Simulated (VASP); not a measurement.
# P (P2/m) in VASP: a series of runs

Runs on P. Level: LDA. Tasks: single point.

Everything below comes from runs of VASP 6.6.1. Logs are shortened: lines on timing, memory, paths and dates and some standing lists are left out, and cuts for length are marked.

## (1) The cell of the first run

The typed cell holds 2 atoms: a = 2.425 Å, b = 2.439 Å, c = 4.852 Å, α = 90.00°, β = 90.24°, γ = 90.00°.

This isn't the form of P at room conditions, which is orthorhombic.

## (2) Single point, LDA

The input, INCAR:

```
SYSTEM = P
PREC = Accurate
ENCUT = 500
EDIFF = 1E-6
ISMEAR = -1
SIGMA = 0.1
LREAL = .FALSE.
LASPH = .TRUE.
NELM = 120
ALGO = Normal
ISIF = 2
LWAVE = .FALSE.
LCHARG = .TRUE.
GGA = CA
LELF = .TRUE.
LVHAR = .TRUE.
NBANDS = 12
GGA_COMPAT = .FALSE.
```

The input, KPOINTS:

```
Automatic mesh
0
G
  13 13 7
  0 0 0
```

The input, POSCAR:

```
P
1.0
    2.4246941115      0.0000000000      0.0000000000
    0.0000000000      2.4385351442      0.0000000000
   -0.0203144631      0.0000000000      4.8524328982
P
2
Direct
    0.0000172959      0.0000000000      0.7514861819
    0.9999999700      0.0000000000      0.2505746400
```

Potentials or basis: VASP PAW LDA potentials, release 64 (P).

Command:

```console
$ cat potpaw_LDA.64/P/POTCAR > POTCAR
$ mpirun -np 1 vasp_std > vasp.out
```

OUTCAR:

```text
SYSTEM = P
   PREC = Accurate
   ENCUT = 500
   EDIFF = 1E-6
   ISMEAR = -1
   LREAL = .FALSE.
   LASPH = .TRUE.
   NELM = 120
   ISIF = 2
   GGA = CA

 ion  position               nearest neighbor table
   1  0.000  0.000  0.751-   2 2.42   2 2.43
   2  1.000  0.000  0.251-   1 2.42   1 2.43

  LATTYP: Found a simple monoclinic cell.
 ALAT       =     2.4246941115
 B/A-ratio  =     1.0057083624
 C/A-ratio  =     2.0012732318
 COS(beta)  =    -0.0041864124

  Lattice vectors:

 A1 = (   2.4246941115,   0.0000000000,   0.0000000000)
 A2 = (   0.0000000000,   2.4385351442,   0.0000000000)
 A3 = (  -0.0203144631,   0.0000000000,   4.8524328982)

Analysis of symmetry for initial positions (statically):
=====================================================================
 Subroutine PRICEL returns:
 Original cell was already a primitive cell.

 Routine SETGRP: Setting up the symmetry group for a
 simple monoclinic supercell.

 Subroutine GETGRP returns: Found  4 space group operations
 (whereof  2 operations were pure point group operations)
 out of a pool of  4 trial point group operations.

The static configuration has the point symmetry C_1h.
 The point group associated with its full space group is C_2h.

Analysis of symmetry for dynamics (positions and initial velocities):
=====================================================================
 Subroutine PRICEL returns:
 Original cell was already a primitive cell.

 Routine SETGRP: Setting up the symmetry group for a
 simple monoclinic supercell.

 Subroutine GETGRP returns: Found  4 space group operations
 (whereof  2 operations were pure point group operations)
 out of a pool of  4 trial point group operations.

The dynamic configuration has the point symmetry C_1h.
 The point group associated with its full space group is C_2h.

 Subroutine INISYM returns: Found  4 space group operations
 (whereof  2 operations are pure point group operations),
 and found     1 'primitive' translations

----------------------------------------------------------------------------------------

                                     Primitive cell

  volume of cell :      28.6910

  direct lattice vectors                    reciprocal lattice vectors
     2.424694112  0.000000000  0.000000000     0.412423157  0.000000000  0.001726589
     0.000000000  2.438535144  0.000000000     0.000000000  0.410082259  0.000000000
    -0.020314463  0.000000000  4.852432898     0.000000000  0.000000000  0.206082190

  length of vectors
     2.424694112  2.438535144  4.852475421     0.412426771  0.410082259  0.206082190

  position of ions in fractional coordinates (direct lattice)
     0.000017296  0.000000000  0.751486182
     0.999999970  0.000000000  0.250574640

  ion indices of the primitive-cell ions
   primitive index   ion index
                 1           1
                 2           2

----------------------------------------------------------------------------------------

 KPOINTS: Automatic mesh

Automatic generation of k-mesh.
 Grid dimensions read from file:
 generate k-points for:   13   13    7

 Generating k-lattice:

  Cartesian coordinates                     Fractional coordinates (reciprocal lattice)
     0.031724858  0.000000000  0.000132815     0.076923077  0.000000000  0.000000000
     0.000000000  0.031544789  0.000000000     0.000000000  0.076923077  0.000000000
     0.000000000  0.000000000  0.029440313     0.000000000  0.000000000  0.142857143

  Length of vectors
     0.031725136  0.031544789  0.029440313

  Shift w.r.t. Gamma in fractional coordinates (k-lattice)
     0.000000000  0.000000000  0.000000000

 Subroutine IBZKPT returns following result:
 ===========================================

 Found    322 irreducible k-points:

 Following reciprocal coordinates:
            Coordinates               Weight
  0.000000  0.000000  0.000000      1.000000
  0.076923  0.000000 -0.000000      2.000000
  0.153846  0.000000  0.000000      2.000000
  0.230769  0.000000  0.000000      2.000000
  0.307692  0.000000  0.000000      2.000000
  0.384615  0.000000  0.000000      2.000000
[... 16 lines left out ...]
  0.076923  0.230769 -0.000000      4.000000
  0.153846  0.230769  0.000000      4.000000
 [... further k-points ...]
   k-points           NKPTS =    322   k-points in BZ     NKDIM =    322   number of bands    NBANDS=     12
   number of dos      NEDOS =    301   number of ions     NIONS =      2
   total plane-waves  NPLWV =  11664
   dimension x,y,z NGX =    18 NGY =   18 NGZ =   36
   dimension x,y,z NGXF=    36 NGYF=   36 NGZF=   72
   ions per type =               2
   NGX,Y,Z   is equivalent  to a cutoff of  12.34, 12.27, 12.33 a.u.
   NGXF,Y,Z  is equivalent  to a cutoff of  24.68, 24.54, 24.67 a.u.
 SYSTEM =  P
   PREC   = accura    normal or accurate (medium, high low for compatibility)
   ISTART =      0    job   : 0-new  1-cont  2-samecut
   ICHARG =      2    charge: 1-file 2-atom 10-const
   ISPIN  =      1    spin polarized calculation?
   LNONCOLLINEAR =      F non collinear calculations
   LSORBIT =      F    spin-orbit coupling
   LASPH  =      T    aspherical Exc in radial PAW
   ENCUT  =  500.0 eV  36.75 Ry    6.06 a.u.   4.42  4.45  8.85*2*pi/ulx,y,z
   NELM   =    120;   NELMIN=  2; NELMDL= -5     # of ELM steps
   EDIFF  = 0.1E-05   stopping-criterion for ELM
   LREAL  =      F    real-space projection
   EDIFFG = 0.1E-04   stopping-criterion for IOM
   NSW    =      0    number of steps for IOM
   IBRION =     -1    ionic relax: 0-MD 1-quasi-New 2-CG
   NFREE  =      0    steps in history (QN), initial steepest desc. (CG)
   ISIF   =      2    stress and relaxation
   ISYM   =      2    0-nonsym 1-usesym 2-fastsym
   POTIM  = 0.5000    time-step for ionic-motion
   TEBEG  =    0.0;   TEEND  =   0.0 temperature during run
   PSTRESS=    0.0 pullay stress
   NELECT =      10.0000    total number of electrons
   NUPDOWN=      -1.0000    fix difference up-down
   EMIN   =  10.00;   EMAX   =-10.00  energy-range for DOS
   EFERMI =   0.00;   METHOD = LEGACY
   ISMEAR =    -1;   SIGMA  =   0.10  broadening in eV -4-tet -1-fermi 0-gaus
   EFERMI_NEDOS =   21; number of points for ismear=-14 and -15
   IALGO  =     38    algorithm
   IMIX   =      4    mixing-type and parameters
     AMIX     =   0.40;   BMIX     =  1.00
     AMIX_MAG =   1.60;   BMIX_MAG =  1.00
  volume/ion in A,a.u.               =      14.35        96.81
  Fermi-wavevector in a.u.,A,eV,Ry     =   1.152107  2.177167 18.059715  1.327352
  Thomas-Fermi vector in A             =   2.288761
   LORBIT       =      0    0 simple, 1 ext, 2 COOP (PROOUT), +10 PAW based schemes
   GGA     = CA    functional components
   LHFCALC =     F    Hartree Fock is set to
   AEXX    =    0.0000 exact exchange contribution
   IVDW    =     0    specifies the selected vdW correction
   LEPSILON=     F    determine dielectric tensor
   LRPA    =     F    only Hartree local field effects (RPA)
 non-spin polarized calculation
  energy-cutoff  :      500.00
  volume of cell :       28.69
 maximum number of plane-waves:       745
 NGX is ok and might be reduce to    18

 number of electron      10.0000000 magnetization

 number of electron       9.9999996 magnetization

 Free energy of the ion-electron system (eV)
  ---------------------------------------------------
  ext. energy  EPLUGINS =         0.00000000
  ---------------------------------------------------
  free energy    TOTEN  =       -12.10727665 eV

  energy without entropy =      -12.08762136  energy(sigma->0) =      -12.09744901

 E-fermi :   9.8693     XC(G=0): -11.4553

 val. band max:        9.8565896131   @ k =   0.0000   0.1538   0.0000
 cond. band min:       9.8745073852   @ k =  -0.2308   0.0000   0.2857
 fundamental gap:      0.0179177721
 Fermi energy:         9.8692536277

 k-point     1 :       0.0000    0.0000    0.0000
  band No.  band energies     occupation
      1      -6.8049      2.00000
      2      -2.3765      2.00000
      3       1.0106      2.00000
      4      14.6869      0.00000
      5      14.8949      0.00000
      6      14.9335      0.00000
      7      16.5982      0.00000
      8      16.6673      0.00000
      9      17.5565      0.00000
     10      17.7885      0.00000
     11      19.2393      0.00000
     12      24.0423      0.00000

 k-point     2 :       0.0769    0.0000   -0.0000
  band No.  band energies     occupation
      1      -6.6676      2.00000
      2      -2.2389      2.00000
      3       1.1353      2.00000
      4      12.7725      0.00000
      5      14.7949      0.00000
      6      15.0101      0.00000
      7      15.9104      0.00000
      8      16.7243      0.00000
      9      17.6573      0.00000
     10      18.6127      0.00000
     11      20.8244      0.00000
     12      22.1590      0.00000

 k-point     3 :       0.1538    0.0000    0.0000
  band No.  band energies     occupation
      1      -6.2582      2.00000
      2      -1.8279      2.00000
      3       1.5050      2.00000
      4       9.9975      0.43415
      5      13.4012      0.00000
      6      15.1136      0.00000
      7      15.3281      0.00000
      8      17.0460      0.00000
      9      17.9543      0.00000
     10      19.2172      0.00000
     11      20.6699      0.00000
     12      22.4961      0.00000
[... 286 lines left out ...]
 k-point    23 :       0.0769    0.2308   -0.0000
  band No.  band energies     occupation
      1      -5.4676      2.00000
      2      -1.0306      2.00000
      3       2.2067      2.00000
      4       7.3436      2.00000
      5      10.8945      0.00007
      6      13.8684      0.00000
      7      15.9249      0.00000
      8      16.4619      0.00000
      9      17.4067      0.00000
     10      18.9856      0.00000
     11      23.0004      0.00000
     12      23.2430      0.00000

 k-point    24 :       0.1538    0.2308    0.0000
  band No.  band energies     occupation
      1      -5.0594      2.00000
      2      -0.6226      2.00000
      3       2.5720      2.00000
      4       7.6468      2.00000
      5      11.0367      0.00002
      6      11.2260      0.00000
      7      15.2779      0.00000
      8      16.2377      0.00000
      9      16.8161      0.00000
     10      20.0567      0.00000
     11      20.3531      0.00000
     12      24.3497      0.00000

 [... further k-points ...]
[... 5 lines left out ...]
  --------------------------------------------------------------------------------------
  -------------------------------------------------------------------------------------
  Total       -0.4250460     -0.5791314     -0.2458230      0.0000000      0.0000000      0.0476918
  in kB      -23.7356405    -32.3401595    -13.7273799      0.0000000      0.0000000      2.6632322
  external PRESSURE =     -23.2677266 kB  Pullay stress =       0.0000000 kB

 VOLUME and BASIS-vectors are now :
 -----------------------------------------------------------------------------
  energy-cutoff  :      500.00
  volume of cell :       28.69
      direct lattice vectors                 reciprocal lattice vectors
     2.424694112  0.000000000  0.000000000     0.412423157  0.000000000  0.001726589
     0.000000000  2.438535144  0.000000000     0.000000000  0.410082259  0.000000000
    -0.020314463  0.000000000  4.852432898     0.000000000  0.000000000  0.206082190

 POSITION                                       TOTAL-FORCE (eV/Angst)
 -----------------------------------------------------------------------------------
     -0.01522      0.00000      3.64654        -0.000215      0.000000     -0.010756
      2.41960      0.00000      1.21590         0.000215      0.000000      0.010756
 -----------------------------------------------------------------------------------
    total drift:                               -0.000000      0.000000     -0.000001

  FREE ENERGIE OF THE ION-ELECTRON SYSTEM (eV)
  ---------------------------------------------------
  free  energy   TOTEN  =       -12.1072766478 eV

  energy  without entropy=      -12.0876213640  energy(sigma->0) =      -12.09744901
```

Run time: 56 s. Hardware: 1 thread of Intel Xeon (Emerald Rapids), shared host; peak memory 0.18 GiB.

What came out:

- Free energy: -12.1073 eV
- Pressure: -2.3 GPa
- Largest force: 0.011 eV/Å
- Band gap on the k mesh: zero (bands 5 and 6 overlap by 9.11 eV)

Forces on the atoms (eV/Å):
```
P    0.000  0.000 -0.011
P    0.000  0.000  0.011
```

[end of part 1 of 2]
